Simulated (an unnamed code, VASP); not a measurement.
**Ni: VASP beside the unnamed code**

The input INCAR:

```
  PREC = Accurate
  ENCUT = 520
  EDIFF = 1E-6
  ISMEAR = 0
  SIGMA = 0.1
  LREAL = F
  LASPH = T
  NELM = 150
  ALGO = Normal
  ISIF = 2
  LWAVE = F
  LCHARG = F
  ISPIN = 2
  MAGMOM = 0.64
  LORBIT = 11
  LMAXMIX = 4
  GGA = PE
  NBANDS = 15
```

KPOINTS

```
regular mesh
0
Gamma
  22 22 22
```

File POSCAR:

```
Ni
1.0
   -1.4002398139      1.4002398139      1.4002398139
    1.4002398139     -1.4002398139      1.4002398139
    1.4002398139      1.4002398139     -1.4002398139
Ni
1
Direct
    0.0000000000      0.0000000000      0.0000000000
```

Input for the unnamed code:

```yaml
crystal:
  lattice:
    - [-1.4002398139, 1.4002398139, 1.4002398139]
    - [1.4002398139, -1.4002398139, 1.4002398139]
    - [1.4002398139, 1.4002398139, -1.4002398139]
  atoms:
    - { symbol: Ni, position: [0.0, 0.0, 0.0], spin: 0.64 }
basis:
  ecutwfc: 420
kpoints:
  mp_grid: { grid: [22, 22, 22] }
  band_path:
    path:
      - [[0.0, 0.0, 0.0], [0.5, -0.5, 0.5], [0.0, 0.0, 0.5], [0.0, 0.0, 0.0], [0.25, 0.25, 0.25], [0.5, -0.5, 0.5]]
      - [[0.25, 0.25, 0.25], [0.0, 0.0, 0.5]]
    npoints: 14
hamiltonian:
  xc: pbe
scf:
  occupations: { method: gaussian, width: 0.1 }
  n_extra_bands: 6
output:
  forces: true
  stress: true
  eigenvalues: true
  populations: true
  dos: { projected: true, de: 0.02, nscf_kmesh: { grid: [33, 33, 33] } }
  bader: true
  write_density: true
  write_potential: true
  elf: true
  volumetric_format: npy
magnetization:
  spin_polarized: true
checkpoint:
  read: start.run
  write: ck
  compress: false
  write_wavefunctions: false
  write_every: 100000
```

Alike in both runs: task single point; functional PBE; k mesh 22 × 22 × 22; occupations gaussian, width 0.1 eV; collinear spin.

```csv
,VASP,unnamed code
version,VASP 6.6.1,unnamed code
potentials or method,"VASP PAW PBE potentials, release 64 (Ni)","scalar-relativistic, plane waves, PAW"
plane-wave cutoff (eV),520,420
valence electrons in the cell,10,18
```

VASP gave:

```
gap on the k mesh at the Fermi level (eV)                     : none
pressure (GPa)                                                : -0.3
net moment per atom (μB)                                      : 0.54
size of the moment on the site where the two differ most (μB) : 0.55
```

Problem. Estimate the unnamed code's values.

Solution. gap on the k mesh at the Fermi level (eV): none; pressure (GPa): 0.0; net moment per atom (μB): 0.55; size of the moment on the site where the two differ most (μB): 0.58.

Site moments also hang on the region over which each program counts them. A gap of «none» marks a metal or a gap that the smearing closes. The functional is the same, so the differences come from potentials, cutoffs and numerics. VASP's potentials hold 10 valence electrons a cell and the unnamed code's 18, so a difference there can come from the potentials and not from the codes. The unnamed code's warnings: stability check not made.

Run times:

- unnamed code: 26 s of wall time on 1 thread of an Arm Neoverse V2, started by `dft run input.yaml --threads 1 --pin off --max-ram 2560MiB --backend cpu --events-out ev --progress --plain --runs-dir out`.

Each run was timed once on a host shared with other jobs, which can slow it. A run may also have computed things that aren't shown. The unnamed code was a development build. These times show the scale of the cost.
